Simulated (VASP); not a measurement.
# Si20H9Cl in VASP: notebook

The runs below take Si20H9Cl through single point, with PBE+D3(BJ).

Program: VASP 6.6.1. These are calculated values, not measurements. Logs are shortened: lines on timing, memory, paths and dates and some standing lists are left out, and cuts for length are marked.

## 1. The cell of the first run

The cell holds a slab with vacuum, 30 atoms: a = 7.679 Å, b = 7.679 Å, c = 19.256 Å, α = 90.00°, β = 90.00°, γ = 90.00°.

## 2. Single point, PBE+D3(BJ)

Contents of INCAR:

```
  ALGO = Normal
  EDIFF = 1E-6
  ENCUT = 400
  GGA = PE
  GGA_COMPAT = F
  ISIF = 2
  ISMEAR = -1
  IVDW = 12
  LASPH = T
  LCHARG = F
  LREAL = F
  LWAVE = F
  NBANDS = 69
  NELM = 120
  NELMDL = -8
  PREC = Accurate
  SIGMA = 0.02
```

Contents of KPOINTS:

```
k-points
0
Gamma
  1 1 1
```

Contents of POSCAR:

```
Si20H9Cl
1.0
    7.6791800000      0.0000000000      0.0000000000
    0.0000000000      7.6791800000      0.0000000000
    0.0000000000      0.0000000000     19.2555000000
H Si Cl
9 20 1
Direct
    0.4093926695      0.0000000000      0.0519332139
    0.0906086327      0.0000000000      0.0519332139
    0.9093939718      0.0000000000      0.0519332139
    0.5906099349      0.0000000000      0.0519332139
    0.4093926695      0.5000013022      0.0519332139
    0.0906086327      0.5000013022      0.0519332139
    0.9093939718      0.5000013022      0.0519332139
    0.5906099349      0.5000013022      0.0519332139
    0.1568396626      0.1835742879      0.4159694633
    0.2500006511      0.0000000000      0.0968814105
    0.7500019533      0.0000000000      0.0968814105
    0.2500006511      0.5000013022      0.0968814105
    0.7500019533      0.5000013022      0.0968814105
    0.2454298506      0.2484900732      0.1578665836
    0.7442070638      0.2524097625      0.1642284023
    0.2501829622      0.7531533315      0.1692399574
    0.7604587990      0.7459129751      0.1626911791
    0.0049744895      0.2529697181      0.2247254031
    0.4938157460      0.2437499837      0.2211316247
   -0.0144416461      0.7584533765      0.2363532497
    0.5048455694      0.7418891080      0.2369868349
   -0.0388583156      0.0083863121      0.2992028252
    0.5240793939      0.0140509794      0.3042403469
   -0.0108865790      0.5018374358      0.3043026668
    0.5053143695      0.4902867233      0.2973124562
    0.2428905170      0.0661528965      0.3077146789
    0.7455743973      0.0842147208      0.3835215912
    0.2421352280      0.3695967538      0.3100932201
    0.7457306640      0.3267536378      0.3109968580
    0.1588711295      0.2729327871      0.4790423515
```

Potentials or basis: VASP PAW PBE potentials, release 64 (H, Si, Cl).

Command:

```sh
cat potpaw_PBE.64/H/POTCAR potpaw_PBE.64/Si/POTCAR potpaw_PBE.64/Cl/POTCAR > POTCAR
mpirun -np 1 vasp_gam > vasp.out
```

OUTCAR:

```text
EDIFF = 1E-6
   ENCUT = 400
   GGA = PE
   ISIF = 2
   ISMEAR = -1
   IVDW = 12
   LASPH = T
   LREAL = F
   NELM = 120
   NELMDL = -8
   PREC = Accurate
 IVDW          = 12

 ion  position               nearest neighbor table
   1  0.409  0.000  0.052-  10 1.50
   2  0.091  0.000  0.052-  10 1.50
   3  0.909  0.000  0.052-  11 1.50
   4  0.591  0.000  0.052-  11 1.50
   5  0.409  0.500  0.052-  12 1.50
   6  0.091  0.500  0.052-  12 1.50
   7  0.909  0.500  0.052-  13 1.50
   8  0.591  0.500  0.052-  13 1.50
   9  0.157  0.184  0.416-  30 1.40
  10  0.250  0.000  0.097-   1 1.50   2 1.50  14 2.24  16 2.35
  11  0.750  0.000  0.097-   4 1.50   3 1.50  17 2.33  15 2.33
  12  0.250  0.500  0.097-   5 1.50   6 1.50  14 2.26  16 2.39
  13  0.750  0.500  0.097-   8 1.50   7 1.50  17 2.28  15 2.30
  14  0.245  0.248  0.158-  10 2.24  18 2.25  12 2.26  19 2.26  28 3.08
  15  0.744  0.252  0.164-  19 2.21  13 2.30  18 2.32  11 2.33  29 2.88
  16  0.250  0.753  0.169-  21 2.35  10 2.35  12 2.39  20 2.41
  17  0.760  0.746  0.163-  20 2.24  13 2.28  11 2.33  21 2.43
  18  0.005  0.253  0.225-  14 2.25  15 2.32  22 2.39  24 2.45  28 2.61  29 2.65  26 2.82
  19  0.494  0.244  0.221-  15 2.21  14 2.26  23 2.39  25 2.40  29 2.67  28 2.76  26 2.89
  20  0.986  0.758  0.236-  17 2.24  22 2.28  24 2.37  16 2.41
  21  0.505  0.742  0.237-  25 2.25  16 2.35  17 2.43  23 2.46
  22  0.961  0.008  0.299-  26 2.21  20 2.28  18 2.39  27 2.39  29 2.96
  23  0.524  0.014  0.304-  26 2.20  27 2.35  19 2.39  21 2.46  29 2.95
  24  0.989  0.502  0.304-  28 2.20  29 2.31  20 2.37  18 2.45
  25  0.505  0.490  0.297-  28 2.24  29 2.25  21 2.25  19 2.40
  26  0.243  0.066  0.308-  23 2.20  22 2.21  28 2.33  18 2.82  19 2.89
  27  0.746  0.084  0.384-  29 2.33  23 2.35  22 2.39
  28  0.242  0.370  0.310-  24 2.20  25 2.24  26 2.33  18 2.61  19 2.76  14 3.08
  29  0.746  0.327  0.311-  25 2.25  24 2.31  27 2.33  18 2.65  19 2.67  15 2.88  23 2.95  22 2.96

  30  0.159  0.273  0.479-   9 1.40

  LATTYP: Found a simple tetragonal cell.
 ALAT       =     7.6791800000
 C/A-ratio  =     2.5074942898

  Lattice vectors:

 A1 = (   7.6791800000,   0.0000000000,   0.0000000000)
 A2 = (   0.0000000000,   7.6791800000,   0.0000000000)
 A3 = (   0.0000000000,   0.0000000000,  19.2555000000)

Analysis of symmetry for initial positions (statically):
=====================================================================
 Subroutine PRICEL returns:
 Original cell was already a primitive cell.

 Routine SETGRP: Setting up the symmetry group for a
 simple tetragonal supercell.

[... 156 lines left out ...]
   ISIF   =      2    stress and relaxation
   ISYM   =      2    0-nonsym 1-usesym 2-fastsym
   POTIM  = 0.5000    time-step for ionic-motion
   TEBEG  =    0.0;   TEEND  =   0.0 temperature during run
   PSTRESS=    0.0 pullay stress
   NELECT =      96.0000    total number of electrons
   NUPDOWN=      -1.0000    fix difference up-down
   EMIN   =  10.00;   EMAX   =-10.00  energy-range for DOS
   EFERMI =   0.00;   METHOD = LEGACY
   ISMEAR =    -1;   SIGMA  =   0.02  broadening in eV -4-tet -1-fermi 0-gaus
   EFERMI_NEDOS =   21; number of points for ismear=-14 and -15
   IALGO  =     38    algorithm
   IMIX   =      4    mixing-type and parameters
     AMIX     =   0.40;   BMIX     =  1.00
     AMIX_MAG =   1.60;   BMIX_MAG =  1.00
  volume/ion in A,a.u.               =      37.85       255.42
  Fermi-wavevector in a.u.,A,eV,Ry     =   0.718517  1.357800  7.024236  0.516267
  Thomas-Fermi vector in A             =   1.807476
   LORBIT       =      0    0 simple, 1 ext, 2 COOP (PROOUT), +10 PAW based schemes
   GGA     = PE    functional components
   LHFCALC =     F    Hartree Fock is set to
   AEXX    =    0.0000 exact exchange contribution
   IVDW    =    12    specifies the selected vdW correction
   LEPSILON=     F    determine dielectric tensor
   LRPA    =     F    only Hartree local field effects (RPA)
 non-spin polarized calculation
  energy-cutoff  :      400.00
  volume of cell :     1135.49
 maximum number of plane-waves:     10304
 NGX is ok and might be reduce to    50

 number of electron      95.9999970 magnetization

 Free energy of the ion-electron system (eV)
  ---------------------------------------------------
  ext. energy  EPLUGINS =         0.00000000
  ---------------------------------------------------
  free energy    TOTEN  =      -127.80740813 eV

  energy without entropy =     -127.80740813  energy(sigma->0) =     -127.80740813

 E-fermi :  -0.8057     XC(G=0):  -4.4080

 val. band max:       -1.3473843520   @ k =   0.0000   0.0000   0.0000
 cond. band min:      -0.2049531990   @ k =   0.0000   0.0000   0.0000
 fundamental gap:      1.1424311531
 Fermi energy:        -0.8057004226

 k-point     1 :       0.0000    0.0000    0.0000
  band No.  band energies     occupation
      1     -16.6685      2.00000
      2     -13.2970      2.00000
      3     -11.4845      2.00000
      4     -11.1711      2.00000
      5     -11.0207      2.00000
      6     -10.7419      2.00000
[... 52 lines left out ...]
     59       1.8598      0.00000
     60       2.1284      0.00000
 [bands above 60 left out]

------------------------ aborting loop because EDIFF is reached ----------------------------------------

 Edisp (eV)   -5.36535

 E8    (eV) :    -2.2294

  FORCE on cell =-STRESS in cart. coord.  units (eV):
  Direction    XX          YY          ZZ          XY          YZ          ZX
  --------------------------------------------------------------------------------------
  -------------------------------------------------------------------------------------
  Total      49.37148    12.22026    -2.59035    -0.86211    -1.13334     2.01803
  in kB      69.66301    17.24276    -3.65498    -1.21644    -1.59914     2.84744
  external pressure =       27.75 kB  Pullay stress =        0.00 kB

 VOLUME and BASIS-vectors are now :
 -----------------------------------------------------------------------------
  energy-cutoff  :      400.00
  volume of cell :     1135.49
      direct lattice vectors                 reciprocal lattice vectors
     7.679180000  0.000000000  0.000000000     0.130222237  0.000000000  0.000000000
     0.000000000  7.679180000  0.000000000     0.000000000  0.130222237  0.000000000
     0.000000000  0.000000000 19.255500000     0.000000000  0.000000000  0.051933214

 POSITION                                       TOTAL-FORCE (eV/Angst)
 -----------------------------------------------------------------------------------
      3.14380      0.00000      1.00000        -0.799230     -0.005456      0.040992
      0.69580      0.00000      1.00000         0.799307     -0.124186     -0.001271
      6.98340      0.00000      1.00000        -0.793257      0.089829      0.067706
      4.53540      0.00000      1.00000         0.799330      0.005655      0.112348
      3.14380      3.83960      1.00000        -0.843681      0.093111      0.105953
      0.69580      3.83960      1.00000         0.855827      0.129466      0.054240
[... 22 lines left out ...]
      5.72660      2.50920      5.98840         0.350948      0.090275     -0.065490
      1.22000      2.09590      9.22420        -0.017763     -0.740467     -1.133558
 -----------------------------------------------------------------------------------
    total drift:                               -0.000502      0.000228      0.000681

  FREE ENERGIE OF THE ION-ELECTRON SYSTEM (eV)
  ---------------------------------------------------
  free  energy   TOTEN  =      -133.1727570879 eV

  energy  without entropy=     -133.1727570879  energy(sigma->0) =     -133.17275709
```

OSZICAR:

```text
N       E                     dE             d eps       ncg     rms          rms(c)
DAV:   1     0.503513220534E+03    0.50351E+03   -0.32577E+04   138   0.896E+02
DAV:   2    -0.801027996014E+02   -0.58362E+03   -0.55202E+03   196   0.184E+02
DAV:   3    -0.132031415581E+03   -0.51929E+02   -0.50985E+02   164   0.558E+01
[... 21 lines left out ...]
DAV:  25    -0.127807385165E+03   -0.37367E-04   -0.19303E-06   132   0.241E-03    0.240E-03
DAV:  26    -0.127807400256E+03   -0.15091E-04   -0.56983E-07   124   0.135E-03    0.681E-04
DAV:  27    -0.127807406143E+03   -0.58871E-05   -0.45538E-07   119   0.110E-03    0.687E-04
DAV:  28    -0.127807407694E+03   -0.15503E-05   -0.95844E-08   116   0.593E-04    0.230E-04
DAV:  29    -0.127807408131E+03   -0.43741E-06   -0.41365E-08   100   0.374E-04
   1 F= -.13317276E+03 E0= -.13317276E+03  d E =-.207885E-11
```

It took 3.1 min on 1 thread of Intel Xeon 8481C, shared host; peak memory 0.64 GiB.

Results:

* Free energy: -133.1728 eV
* Largest force: 1.717 eV/Å
* Dispersion energy per atom: -0.179 eV

Forces in eV/Å, atoms in the order of the input:
```
H   -0.799 -0.005  0.041
H    0.799 -0.124 -0.001
H   -0.793  0.090  0.068
H    0.799  0.006  0.112
H   -0.844  0.093  0.106
H    0.856  0.129  0.054
H   -0.911 -0.170  0.043
H    0.926  0.018  0.095
H    0.005  0.727  1.272
Si  -0.067 -0.756 -0.409
Si   0.133 -0.199 -0.095
Si  -0.096  0.768 -0.275
Si   0.102  0.007 -0.650
Si   0.270  0.186  0.493
Si   0.731 -0.110  0.153
Si  -0.378 -0.086  0.367
Si  -1.698  0.221  0.124
Si  -0.424 -0.295  0.218
Si  -0.665 -0.119  0.451
Si   1.420 -0.702  0.022
Si   0.503  1.456 -0.429
Si   0.074  0.321  0.317
Si   0.011 -1.208 -0.626
Si  -0.591  0.340 -0.167
Si  -0.326 -0.331  0.220
Si  -0.124  0.496 -0.164
Si   0.192  0.099 -0.245
Si   0.559 -0.202  0.105
Si   0.351  0.090 -0.065
Cl  -0.018 -0.740 -1.134
```

Caveat: the k points lie up to 0.82 Å⁻¹ apart, too coarse for converged energies, forces and pressures; there is no dipole correction, which matters where the two faces differ.

## 3. Single point, PBE+D3(BJ)

Contents of INCAR:

```
SYSTEM = Si20H9Cl
  ALGO = Normal
  EDIFF = 1E-6
  ENCUT = 400
  GGA = PE
  GGA_COMPAT = .FALSE.
  ISIF = 2
  ISMEAR = -1
  IVDW = 12
  LASPH = .TRUE.
  LCHARG = .FALSE.
  LREAL = .FALSE.
  LWAVE = .FALSE.
  NBANDS = 69
  NELM = 120
  NELMDL = -8
  PREC = Accurate
  SIGMA = 0.02
```

Contents of KPOINTS:

```
k-points
0
G
  1 1 1
  0 0 0
```

Contents of POSCAR:

```
Si20H9Cl
1.0
    7.6791800000      0.0000000000      0.0000000000
    0.0000000000      7.6791800000      0.0000000000
    0.0000000000      0.0000000000     19.2555000000
H Si Cl
9 20 1
Direct
    0.4093926695      0.0000000000      0.0519332139
    0.0906086327      0.0000000000      0.0519332139
    0.9093939718      0.0000000000      0.0519332139
    0.5906099349      0.0000000000      0.0519332139
    0.4093926695      0.5000013022      0.0519332139
    0.0906086327      0.5000013022      0.0519332139
    0.9093939718      0.5000013022      0.0519332139
    0.5906099349      0.5000013022      0.0519332139
    0.1464739725      0.1077328569      0.4496117992
    0.2500006511      0.0000000000      0.0968814105
    0.7500019533      0.0000000000      0.0968814105
    0.2500006511      0.5000013022      0.0968814105
    0.7500019533      0.5000013022      0.0968814105
    0.2525009181      0.2510554512      0.1634545974
    0.7387247076      0.2503262067      0.1651372335
    0.2606398079      0.7590263544      0.1762561346
    0.7460041306      0.7535309760      0.1600270053
    0.0033206671      0.2334624270      0.2233751396
    0.4989725465      0.2433202503      0.2266209654
   -0.0056907118      0.7652639995      0.2315702007
    0.5136095260      0.7579455098      0.2342136013
   -0.0178664910      0.0102484901      0.3064475085
    0.5266708164     -0.0078784454      0.2966425177
   -0.0188952466      0.5131667704      0.2928825530
    0.5141173927      0.4948705461      0.2994780712
    0.2511075401      0.0828083207      0.2922178079
    0.7438815082      0.0683276079      0.3819947547
    0.2482556731      0.3839081777      0.3078964452
    0.7603676434      0.3423021729      0.3235646958
    0.1354181045      0.2663435419      0.4725558931
```

Potentials or basis: VASP PAW PBE potentials, release 64 (H, Si, Cl).

Command:

```sh
cat potpaw_PBE.64/H/POTCAR potpaw_PBE.64/Si/POTCAR potpaw_PBE.64/Cl/POTCAR > POTCAR
mpirun -np 1 vasp_gam > vasp.out
```

Wall time 3.1 min (1 thread of Intel Xeon 8481C, shared host); peak memory 0.64 GiB.

It converged, with:

```yaml
Free_energy: -132.7894 eV
Largest_force: 2.180 eV/Å
Dispersion_energy_per_atom: -0.179 eV
```

Forces in eV/Å, atoms in the order of the input:
```
H   -0.745 -0.008  0.030
H    0.782 -0.089  0.129
H   -0.794  0.075  0.096
H    0.768  0.010 -0.052
H   -0.832  0.048  0.082
H    0.844  0.115  0.133
H   -0.946 -0.062  0.050
H    0.908 -0.032  0.032
H   -0.027  0.196 -0.019
Si   0.221 -0.281  0.350
Si  -0.277  0.502 -0.564
Si   0.112  0.928  0.512
Si   0.038 -0.075 -0.408
Si   0.007 -0.070 -0.513
Si   1.435  0.071 -0.348
Si  -0.969 -0.431 -1.446
Si   0.668 -0.534  0.271
Si  -1.223  0.959  0.045
Si   0.005 -0.038  0.308
Si  -0.159  0.652  0.168
Si   0.099 -1.862 -0.238
Si  -0.890 -0.967 -0.108
Si   0.001  1.834  1.177
Si   1.281 -0.999  0.188
Si  -0.013  0.640 -0.084
Si   0.758 -0.508  0.563
Si  -0.003  0.638 -0.330
Si  -0.672  0.313  0.062
Si  -0.463 -0.881 -0.138
Cl   0.087 -0.146  0.050
```

Levels at points of the mesh, in eV from the Fermi level:
| k point | band 45 | band 46 | band 47 | band 48 | band 49 | band 50 | band 51 | band 52 |
| --- | --- | --- | --- | --- | --- | --- | --- | --- |
| (0.00, 0.00, 0.00) | -0.98 | -0.74 | -0.63 | -0.48 | 0.48 | 0.78 | 1.11 | 1.30 |

Caveat: the k points lie up to 0.82 Å⁻¹ apart, too coarse for converged energies, forces and pressures; the atoms stand as in a frame of molecular dynamics; there is no dipole correction, which matters where the two faces differ.
